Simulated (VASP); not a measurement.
# ZnO in VASP: notebook, part 2 of 2

VASP 6.6.1.

### 4 Single point, r2SCAN (uniaxial z strain -2.5%)

Input file POSCAR:

```
ZnO
1.0
    3.2353408614      0.0000000000      0.0000000000
   -1.6176704307      2.8018873759      0.0000000000
    0.0000000000      0.0000000000      5.0806780271
Zn O
2 2
Direct
    0.3333333333      0.6666666667     -0.0059025023
    0.6666666667      0.3333333333      0.4940974977
    0.3333333333      0.6666666667      0.3809025023
    0.6666666667      0.3333333333      0.8809025023
```

Input file INCAR.step1:

```
SYSTEM = ZnO
PREC     = Accurate       ! precision mode
ENCUT    = 520            ! plane-wave cutoff, eV
ISMEAR   = 0              ! smearing method
SIGMA    = 0.01           ! smearing width, eV
LREAL    = .FALSE.        ! projectors in reciprocal space
LASPH    = .TRUE.         ! aspherical terms in the spheres
NELM     = 100            ! most SCF steps
NBANDS   = 26             ! bands
GGA      = PE             ! functional
ALGO     = Normal         ! electronic algorithm
EDIFF    = 1E-4           ! SCF threshold, eV
LWAVE    = .TRUE.         ! write WAVECAR
LCHARG   = .FALSE.        ! write CHGCAR
```

Input file INCAR.step2:

```
SYSTEM = ZnO
PREC     = Accurate       ! precision mode
ENCUT    = 520            ! plane-wave cutoff, eV
EDIFF    = 1E-6           ! SCF threshold, eV
ISMEAR   = 0              ! smearing method
SIGMA    = 0.01           ! smearing width, eV
LREAL    = .FALSE.        ! projectors in reciprocal space
LASPH    = .TRUE.         ! aspherical terms in the spheres
NELM     = 100            ! most SCF steps
ALGO     = Normal         ! electronic algorithm
ISIF     = 2              ! what is computed and relaxed
LWAVE    = .FALSE.        ! write WAVECAR
LCHARG   = .FALSE.        ! write CHGCAR
METAGGA  = R2SCAN         ! meta-GGA
LMIXTAU  = .TRUE.       
NBANDS   = 26             ! bands
ISTART   = 1
```

Input file KPOINTS:

```
regular mesh
0
G
  12 12 6
  0 0 0
```

Potentials or basis: VASP PAW PBE potentials, release 64 (Zn, O).

Command:

```bash
cat potpaw_PBE.64/Zn/POTCAR potpaw_PBE.64/O/POTCAR > POTCAR
cp INCAR.step1 INCAR
mpirun -np 1 vasp_std > vasp.out
cp INCAR.step2 INCAR
mpirun -np 1 vasp_std > vasp.out
```

It took 6.6 min on 1 thread of Intel Xeon 8259CL, shared host; peak memory 0.22 GiB.

Results (log left out):

```yaml
Free_energy: -36.2887 eV
Pressure: 5.0 GPa
Largest_force: 0.011 eV/Å
Band_gap_on_the_k_mesh: 1.30 eV
```

Forces in eV/Å, atoms in the order of the input:
```
Zn   0.000  0.000 -0.011
Zn   0.000  0.000 -0.011
O    0.000  0.000  0.011
O    0.000  0.000  0.011
```

Stress tensor (GPa, compression positive):
```
4.23 0.00 0.00
0.00 4.23 0.00
0.00 0.00 6.63
```

Levels at points of the mesh, in eV from the valence-band top:
| k point | band 16 | band 17 | band 18 | band 19 | band 20 | band 21 |
| --- | --- | --- | --- | --- | --- | --- |
| (0.00, 0.00, 0.00) | -0.11 | 0.00 | 0.00 | 1.30 | 5.87 | 9.15 |
| (0.50, 0.00, 0.00) | -2.47 | -1.29 | -0.95 | 6.54 | 7.36 | 8.33 |
| (0.00, 0.00, 0.50) | -0.42 | -0.42 | -0.42 | 4.04 | 4.04 | 11.09 |
| (0.50, 0.00, 0.50) | -1.66 | -1.34 | -1.34 | 6.35 | 6.35 | 9.33 |

Caveat: the cell differs from its parent crystal (uniaxial z strain -2.5%); the cell stands under pressure; the PAW data sets were made with another functional, which shifts forces and pressure a little.

### 5 Single point, r2SCAN (strain +2.5%)

Input file POSCAR:

```
ZnO
1.0
    3.3162243829      0.0000000000      0.0000000000
   -1.6581121915      2.8719345603      0.0000000000
    0.0000000000      0.0000000000      5.3412256183
Zn O
2 2
Direct
    0.3333333333      0.6666666667     -0.0023477534
    0.6666666667      0.3333333333      0.4976522466
    0.3333333333      0.6666666667      0.3773477534
    0.6666666667      0.3333333333      0.8773477534
```

Input file INCAR.step1:

```
SYSTEM = ZnO
PREC = Accurate
ENCUT = 520
ISMEAR = 0
SIGMA = 0.01
LREAL = .False.
LASPH = .True.
NELM = 100
NBANDS = 26
GGA = PE
ALGO = Normal
EDIFF = 1E-4
LWAVE = .True.
LCHARG = .False.
```

Input file INCAR.step2:

```
SYSTEM = ZnO
PREC = Accurate
ENCUT = 520
EDIFF = 1E-7
ISMEAR = 0
SIGMA = 0.01
LREAL = .False.
LASPH = .True.
NELM = 100
ALGO = Normal
ISIF = 2
LWAVE = .False.
LCHARG = .True.
METAGGA = R2SCAN
LMIXTAU = .True.
LELF = .True.
LVHAR = .True.
NBANDS = 26
ISTART = 1
```

Input file KPOINTS:

```
regular mesh
0
Gamma
  12 12 6
  0 0 0
```

Potentials or basis: VASP PAW PBE potentials, release 64 (Zn, O).

Command:

```bash
cat potpaw_PBE.64/Zn/POTCAR potpaw_PBE.64/O/POTCAR > POTCAR
cp INCAR.step1 INCAR
mpirun -np 1 vasp_std > vasp.out
cp INCAR.step2 INCAR
mpirun -np 1 vasp_std > vasp.out
```

OUTCAR:

```text
SYSTEM = ZnO
   PREC = Accurate
   ENCUT = 520
   EDIFF = 1E-7
   ISMEAR = 0
   LREAL = .False.
   LASPH = .True.
   NELM = 100
   ISIF = 2
   METAGGA = R2SCAN
   ISTART = 1

 ion  position               nearest neighbor table
   1  0.333  0.667  0.998-   4 2.02   4 2.02   4 2.02   3 2.03
   2  0.667  0.333  0.498-   3 2.02   3 2.02   3 2.02   4 2.03
   3  0.333  0.667  0.377-   2 2.02   2 2.02   2 2.02   1 2.03
   4  0.667  0.333  0.877-   1 2.02   1 2.02   1 2.02   2 2.03

  LATTYP: Found a hexagonal cell.
 ALAT       =     3.3162243829
 C/A-ratio  =     1.6106345656

  Lattice vectors:

 A1 = (   3.3162243829,   0.0000000000,   0.0000000000)
 A2 = (  -1.6581121915,   2.8719345603,   0.0000000000)
 A3 = (   0.0000000000,   0.0000000000,   5.3412256183)

Analysis of symmetry for initial positions (statically):
=====================================================================
 Subroutine PRICEL returns:
 Original cell was already a primitive cell.

 Routine SETGRP: Setting up the symmetry group for a
 hexagonal supercell.

 Subroutine GETGRP returns: Found 12 space group operations
 (whereof  6 operations were pure point group operations)
 out of a pool of 24 trial point group operations.

The static configuration has the point symmetry C_3v.
 The point group associated with its full space group is C_6v.

Analysis of symmetry for dynamics (positions and initial velocities):
=====================================================================
 Subroutine PRICEL returns:
 Original cell was already a primitive cell.

 Routine SETGRP: Setting up the symmetry group for a
 hexagonal supercell.

 Subroutine GETGRP returns: Found 12 space group operations
 (whereof  6 operations were pure point group operations)
 out of a pool of 24 trial point group operations.

The dynamic configuration has the point symmetry C_3v.
 The point group associated with its full space group is C_6v.

 Subroutine INISYM returns: Found 12 space group operations
 (whereof  6 operations are pure point group operations),
 and found     1 'primitive' translations

----------------------------------------------------------------------------------------

                                     Primitive cell

  volume of cell :      50.8697

  direct lattice vectors                    reciprocal lattice vectors
     3.316224383  0.000000000  0.000000000     0.301547750  0.174098674  0.000000000
    -1.658112192  2.871934560  0.000000000     0.000000000  0.348197349  0.000000000
     0.000000000  0.000000000  5.341225618     0.000000000  0.000000000  0.187222947

  length of vectors
     3.316224383  3.316224383  5.341225618     0.348197349  0.348197349  0.187222947

  position of ions in fractional coordinates (direct lattice)
     0.333333333  0.666666667  0.997652247
     0.666666667  0.333333333  0.497652247
     0.333333333  0.666666667  0.377347753
     0.666666667  0.333333333  0.877347753

  ion indices of the primitive-cell ions
   primitive index   ion index
                 1           1
                 2           2
                 3           3
                 4           4

----------------------------------------------------------------------------------------

 KPOINTS: regular mesh

Automatic generation of k-mesh.
 Grid dimensions read from file:
[... 22 lines left out ...]
  0.000000  0.000000  0.000000      1.000000
  0.083333  0.000000  0.000000      6.000000
  0.166667  0.000000  0.000000      6.000000
  0.250000  0.000000  0.000000      6.000000
  0.333333 -0.000000  0.000000      6.000000
  0.416667 -0.000000  0.000000      6.000000
[... 16 lines left out ...]
  0.250000  0.000000  0.166667     12.000000
  0.333333 -0.000000  0.166667     12.000000
 [... further k-points ...]
   k-points           NKPTS =     76   k-points in BZ     NKDIM =     76   number of bands    NBANDS=     26
   number of dos      NEDOS =    301   number of ions     NIONS =      4
   total plane-waves  NPLWV =  31360
   dimension x,y,z NGX =    28 NGY =   28 NGZ =   40
   dimension x,y,z NGXF=    56 NGYF=   56 NGZF=   80
   ions per type =               2   2
   NGX,Y,Z   is equivalent  to a cutoff of  14.04, 14.04, 12.45 a.u.
   NGXF,Y,Z  is equivalent  to a cutoff of  28.07, 28.07, 24.90 a.u.
 SYSTEM =  ZnO
   PREC   = accura    normal or accurate (medium, high low for compatibility)
   ISTART =      1    job   : 0-new  1-cont  2-samecut
   ICHARG =      0    charge: 1-file 2-atom 10-const
   ISPIN  =      1    spin polarized calculation?
   LNONCOLLINEAR =      F non collinear calculations
   LSORBIT =      F    spin-orbit coupling
   LASPH  =      T    aspherical Exc in radial PAW
   ENCUT  =  520.0 eV  38.22 Ry    6.18 a.u.   6.17  6.17  9.93*2*pi/ulx,y,z
   NELM   =    100;   NELMIN=  2; NELMDL=  0     # of ELM steps
   EDIFF  = 0.1E-06   stopping-criterion for ELM
   LREAL  =      F    real-space projection
   EDIFFG = 0.1E-05   stopping-criterion for IOM
   NSW    =      0    number of steps for IOM
   IBRION =     -1    ionic relax: 0-MD 1-quasi-New 2-CG
   NFREE  =      0    steps in history (QN), initial steepest desc. (CG)
   ISIF   =      2    stress and relaxation
   ISYM   =      2    0-nonsym 1-usesym 2-fastsym
   POTIM  = 0.5000    time-step for ionic-motion
   TEBEG  =    0.0;   TEEND  =   0.0 temperature during run
   PSTRESS=    0.0 pullay stress
   NELECT =      36.0000    total number of electrons
   NUPDOWN=      -1.0000    fix difference up-down
   EMIN   =  10.00;   EMAX   =-10.00  energy-range for DOS
   EFERMI =   0.00;   METHOD = LEGACY
   ISMEAR =     0;   SIGMA  =   0.01  broadening in eV -4-tet -1-fermi 0-gaus
   EFERMI_NEDOS =   21; number of points for ismear=-14 and -15
   IALGO  =     38    algorithm
   IMIX   =      4    mixing-type and parameters
     AMIX     =   0.40;   BMIX     =  1.00
     AMIX_MAG =   1.60;   BMIX_MAG =  1.00
  volume/ion in A,a.u.               =      12.72        85.82
  Fermi-wavevector in a.u.,A,eV,Ry     =   1.458890  2.756902 28.958095  2.128360
  Thomas-Fermi vector in A             =   2.575521
   LORBIT       =      0    0 simple, 1 ext, 2 COOP (PROOUT), +10 PAW based schemes
   METAGGA = R2SCAN    functional components
   LHFCALC =     F    Hartree Fock is set to
   AEXX    =    0.0000 exact exchange contribution
   IVDW    =     0    specifies the selected vdW correction
   LEPSILON=     F    determine dielectric tensor
   LRPA    =     F    only Hartree local field effects (RPA)
 non-spin polarized calculation
 Gauss-broadening in eV      SIGMA  =   0.01
  energy-cutoff  :      520.00
  volume of cell :       50.87
 maximum number of plane-waves:      1390
 NGX is ok and might be reduce to    28
   NGX = 13   NGY = 13   NGZ = 19

 number of electron      36.0000010 magnetization

 Free energy of the ion-electron system (eV)
  ---------------------------------------------------
  ext. energy  EPLUGINS =         0.00000000
  ---------------------------------------------------
  free energy    TOTEN  =       -36.22297117 eV

  energy without entropy =      -36.22297117  energy(sigma->0) =      -36.22297117

 E-fermi :   0.4128     XC(G=0): -11.2806

 val. band max:        0.2659819311   @ k =   0.0000   0.0000   0.0000
 cond. band min:       1.3838995784   @ k =   0.0000   0.0000   0.0000
 fundamental gap:      1.1179176473
 Fermi energy:         0.4127642638

 k-point     1 :       0.0000    0.0000    0.0000
  band No.  band energies     occupation
      1     -18.2937      2.00000
      2     -17.7012      2.00000
      3      -5.2517      2.00000
      4      -5.2516      2.00000
      5      -5.2073      2.00000
      6      -5.0675      2.00000
[... 685 lines left out ...]
     25      14.1195      0.00000
     26      14.6886      0.00000

 [... further k-points ...]

------------------------ aborting loop because EDIFF is reached ----------------------------------------

  FORCE on cell =-STRESS in cart. coord.  units (eV):
  Direction    XX          YY          ZZ          XY          YZ          ZX
  --------------------------------------------------------------------------------------
  -------------------------------------------------------------------------------------
  Total       -2.7565846     -2.7565846     -2.8118920      0.0000000      0.0000000      0.0000000
  in kB      -86.8205521    -86.8205521    -88.5624966      0.0000000      0.0000000      0.0000000
  external PRESSURE =     -87.4012003 kB  Pullay stress =       0.0000000 kB

 VOLUME and BASIS-vectors are now :
 -----------------------------------------------------------------------------
  energy-cutoff  :      520.00
  volume of cell :       50.87
      direct lattice vectors                 reciprocal lattice vectors
     3.316224383  0.000000000  0.000000000     0.301547750  0.174098674  0.000000000
    -1.658112192  2.871934560  0.000000000     0.000000000  0.348197349  0.000000000
     0.000000000  0.000000000  5.341225618     0.000000000  0.000000000  0.187222947

 POSITION                                       TOTAL-FORCE (eV/Angst)
 -----------------------------------------------------------------------------------
     -0.00000      1.91462      5.32869        -0.000000      0.000000     -0.002400
      1.65811      0.95731      2.65807         0.000000     -0.000000     -0.002400
     -0.00000      1.91462      2.01550        -0.000000      0.000000      0.002400
      1.65811      0.95731      4.68611        -0.000000     -0.000000      0.002400
 -----------------------------------------------------------------------------------
    total drift:                                0.000000      0.000001      0.024636

  FREE ENERGIE OF THE ION-ELECTRON SYSTEM (eV)
  ---------------------------------------------------
  free  energy   TOTEN  =       -36.2229711737 eV

  energy  without entropy=      -36.2229711737  energy(sigma->0) =      -36.22297117
```

It took 12 min on 1 thread of Intel Xeon 8259CL, shared host; peak memory 0.24 GiB.

Results:

| Quantity | Value |
| --- | --- |
| Free energy | -36.2230 eV |
| Pressure | -8.7 GPa |
| Band gap on the k mesh | 1.12 eV |

Forces on the atoms (eV/Å):
```
Zn   0.000  0.000 -0.002
Zn   0.000  0.000 -0.002
O    0.000  0.000  0.002
O    0.000  0.000  0.002
```

Caveat: the cell differs from its parent crystal (strain +2.5%); the cell stands under tension; the PAW data sets were made with another functional, which shifts forces and pressure a little.

### 6 Single point, PBE (uniaxial x strain +2.5%)

Input file INCAR:

```
ALGO = Normal
EDIFF = 1E-6
ENCUT = 520
GGA = PE
ISIF = 2
ISMEAR = -1
LASPH = T
LCHARG = F
LREAL = F
LWAVE = F
NBANDS = 26
NELM = 100
PREC = Accurate
SIGMA = 0.02
```

Input file KPOINTS:

```
k-points
0
Gamma
  12 12 6
```

Input file POSCAR:

```
ZnO
1.0
    3.3162243829      0.0000000000      0.0000000000
   -1.6581121915      2.8018873759      0.0000000000
    0.0000000000      0.0000000000      5.2109518227
Zn O
2 2
Direct
    0.3320297847      0.6640595694     -0.0038562075
    0.6679702153      0.3359404306      0.4961437925
    0.3306176637      0.6612353273      0.3788562075
    0.6693823363      0.3387646727      0.8788562075
```

Potentials or basis: VASP PAW PBE potentials, release 64 (Zn, O).

Command:

```bash
cat potpaw_PBE.64/Zn/POTCAR potpaw_PBE.64/O/POTCAR > POTCAR
mpirun -np 1 vasp_std > vasp.out
```

It took 5.7 min on 1 thread of Intel Xeon 8259CL, shared host; peak memory 0.3 GiB.

The run converged. Its results:

- Free energy: -17.8428 eV
- Pressure: 3.4 GPa
- Largest force: 0.014 eV/Å
- Band gap on the k mesh: 0.74 eV

Forces in eV/Å, atoms in the order of the input:
```
Zn   0.000 -0.011 -0.007
Zn   0.000  0.011 -0.007
O    0.000 -0.013  0.007
O    0.000  0.013  0.007
```

Stress tensor (GPa, compression positive):
```
1.87 0.00 0.00
0.00 3.83 0.00
0.00 0.00 4.37
```

Levels at points of the mesh, in eV from the valence-band top:
```csv
k point,band 14,band 15,band 16,band 17,band 18,band 19,band 20,band 21,band 22,band 23
"(0.00, 0.00, 0.00)",-0.87,-0.75,-0.10,-0.06,0.00,0.74,5.07,8.23,12.50,12.86
"(0.50, 0.00, 0.00)",-3.58,-2.80,-2.21,-1.28,-0.83,5.70,6.83,7.65,8.33,10.47
"(0.00, 0.50, 0.00)",-3.47,-2.75,-2.35,-1.21,-0.92,5.60,6.74,7.62,8.26,10.68
"(0.00, 0.00, 0.50)",-2.23,-0.46,-0.46,-0.37,-0.37,3.40,3.40,10.04,10.04,12.83
"(0.50, 0.00, 0.50)",-3.75,-1.48,-1.48,-1.32,-1.32,5.68,5.68,8.27,8.27,11.23
"(0.00, 0.50, 0.50)",-3.71,-1.59,-1.59,-1.30,-1.30,5.66,5.66,8.36,8.36,11.11
```

Caveat: the cell differs from its parent crystal (uniaxial x strain +2.5%); the cell stands under pressure.

### 7 Single point, r2SCAN (uniaxial x strain +2.5%)

POSCAR is that of step 6.

Input file INCAR.step1:

```
PREC = Accurate
ENCUT = 520
ISMEAR = 0
SIGMA = 0.01
LREAL = False
LASPH = True
NELM = 80
NBANDS = 26
GGA = PE
ALGO = Normal
EDIFF = 1E-4
LWAVE = True
LCHARG = False
```

Input file INCAR.step2:

```
PREC = Accurate
ENCUT = 520
EDIFF = 1E-7
ISMEAR = 0
SIGMA = 0.01
LREAL = False
LASPH = True
NELM = 80
ALGO = Normal
ISIF = 2
LWAVE = False
LCHARG = True
METAGGA = R2SCAN
LMIXTAU = True
LELF = True
LVHAR = True
NBANDS = 26
ISTART = 1
```

Input file KPOINTS:

```
regular mesh
0
Gamma
  12 12 6
```

Command:

```bash
cat potpaw_PBE.64/Zn/POTCAR potpaw_PBE.64/O/POTCAR > POTCAR
cp INCAR.step1 INCAR
mpirun -np 1 vasp_std > vasp.out
cp INCAR.step2 INCAR
mpirun -np 1 vasp_std > vasp.out
```

Wall time 19 min (1 thread of Intel Xeon 8259CL, shared host); peak memory 0.3 GiB.

Results (log left out):

```
Free energy            : -36.3057 eV
Pressure               : -2.7 GPa
Largest force          : 0.011 eV/Å
Band gap on the k mesh : 1.18 eV
```

Forces on the atoms (eV/Å):
```
Zn   0.000 -0.002  0.009
Zn   0.000  0.002  0.009
O    0.000 -0.006 -0.009
O    0.000  0.006 -0.009
```

Stress tensor (GPa, compression positive):
```
-4.27  0.00  0.00
 0.00 -2.18  0.00
 0.00  0.00 -1.69
```

Levels at points of the mesh, in eV from the valence-band top:
```tsv
k point	band 14	band 15	band 16	band 17	band 18	band 19	band 20	band 21	band 22	band 23
(0.00, 0.00, 0.00)	-0.88	-0.76	-0.11	-0.06	0.00	1.18	5.70	8.83	13.29	13.66
(0.50, 0.00, 0.00)	-3.59	-2.82	-2.25	-1.29	-0.85	6.32	7.31	8.14	9.09	11.23
(0.00, 0.50, 0.00)	-3.49	-2.77	-2.39	-1.22	-0.93	6.22	7.21	8.11	9.02	11.45
(0.00, 0.00, 0.50)	-2.22	-0.46	-0.46	-0.37	-0.37	3.87	3.87	10.76	10.76	13.63
(0.50, 0.00, 0.50)	-3.77	-1.51	-1.51	-1.34	-1.34	6.21	6.21	8.97	8.97	11.91
(0.00, 0.50, 0.50)	-3.74	-1.62	-1.62	-1.32	-1.32	6.19	6.19	9.06	9.06	11.79
```

Caveat: the cell differs from its parent crystal (uniaxial x strain +2.5%); the PAW data sets were made with another functional, which shifts forces and pressure a little.

### 8 The runs side by side

```csv
level,potentials or basis,cell,cutoff (eV),smearing,gap on the mesh (eV),pressure (GPa),largest force (eV/Å)
PBE,"VASP PAW PBE potentials, release 64 (Zn, O_h)","a = 3.235, b = 3.235, c = 5.081 Å, angles 90.0, 90.0, 120.0°, 4 atoms, atomic positions A",910,fermi-dirac 0.02 eV,0.86,11.0,0.01
PBE,"VASP PAW PBE potentials, release 64 (Zn, O_h)","a = 3.235, b = 3.235, c = 5.211 Å, angles 90.0, 90.0, 120.0°, 4 atoms, atomic positions B",910,fermi-dirac 0.02 eV,0.80,6.9,-
r2SCAN,"VASP PAW PBE potentials, release 64 (Zn, O)","a = 3.235, b = 3.235, c = 5.081 Å, angles 90.0, 90.0, 120.0°, 4 atoms, atomic positions A",520,gaussian 0.01 eV,1.30,5.0,0.01
r2SCAN,"VASP PAW PBE potentials, release 64 (Zn, O)","a = 3.316, b = 3.316, c = 5.341 Å, angles 90.0, 90.0, 120.0°, 4 atoms, atomic positions B",520,gaussian 0.01 eV,1.12,-8.7,-
PBE,"VASP PAW PBE potentials, release 64 (Zn, O)","a = 3.316, b = 3.256, c = 5.211 Å, angles 90.0, 90.0, 120.6°, 4 atoms, atomic positions C",520,fermi-dirac 0.02 eV,0.74,3.4,0.01
r2SCAN,"VASP PAW PBE potentials, release 64 (Zn, O)","a = 3.316, b = 3.256, c = 5.211 Å, angles 90.0, 90.0, 120.6°, 4 atoms, atomic positions C",520,gaussian 0.01 eV,1.18,-2.7,0.01
```

Alike in all rows: task single point; no spin polarisation; k mesh 12 × 12 × 6.

Caveats: the cell stands under pressure (at least some runs); the PAW data sets were made with another functional, which shifts forces and pressure a little (at least some runs); the cutoff is under 1.25 times the usual one of these potentials, so pressure, stress and relaxed cells hold a basis-set (Pulay) error (at least some runs); the cell stands under tension (at least some runs).

Absolute energies hang on the potentials; compare differences alone.
